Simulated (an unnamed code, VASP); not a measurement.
**One calculation of Mg2Zn3O5, two programs**

```
Mg Zn O
1.0
    -1.52259    2.63720    0.00000
    -3.04518    0.00000    0.00000
    -1.52259    0.87907   12.37367
Mg Zn O
2 3 5
Direct
  0.10024 0.10024 0.69928
  0.89976 0.89976 0.30072
  0.70048 0.70048 0.89856
  0.50000 0.50000 0.50000
  0.29952 0.29952 0.10144
  0.40140 0.40140 0.79580
  0.79910 0.79910 0.60269
  0.20090 0.20090 0.39731
  0.59860 0.59860 0.20420
  0.00000 0.00000 0.00000
```

Alike in both runs: task single point; functional PBE; k mesh 6 × 6 × 6; occupations gaussian, width 0.1 eV; no spin polarisation.

```csv
,VASP,unnamed code
version,VASP 6.6.1,unnamed code
potentials or method,"VASP PAW PBE potentials, release 64 (Mg, Zn, O)","scalar-relativistic, plane waves, PAW"
plane-wave cutoff (eV),520,420
valence electrons in the cell,70,86
```

```tsv
	VASP	unnamed code	unnamed code less VASP
gap on the k mesh at the Fermi level (eV)	1.90	1.93	+0.027
least direct gap on the mesh (eV)	1.92	1.95	+0.028
pressure (GPa)	0.3	0.0	-0.26
rms of the force components (eV/Å)	0.025	0.000	-0.0250
```

Atom by atom the forces differ by 0.025 eV/Å (rms over components). VASP's potentials hold 70 valence electrons a cell and the unnamed code's 86, so a difference there can come from the potentials and not from the codes.

Run times:

- unnamed code: 2.2 s of wall time on 4 threads of an Intel Xeon Platinum 8488C (Sapphire Rapids), started by `dft run input.yaml --threads 4 --pin off --max-ram 8192MiB --backend cpu --events-out ev --progress --plain --runs-dir out`.

Each time is that of a single run on a host shared with other jobs, which can slow it. A time includes anything else that the run computed. The unnamed code was a development build.
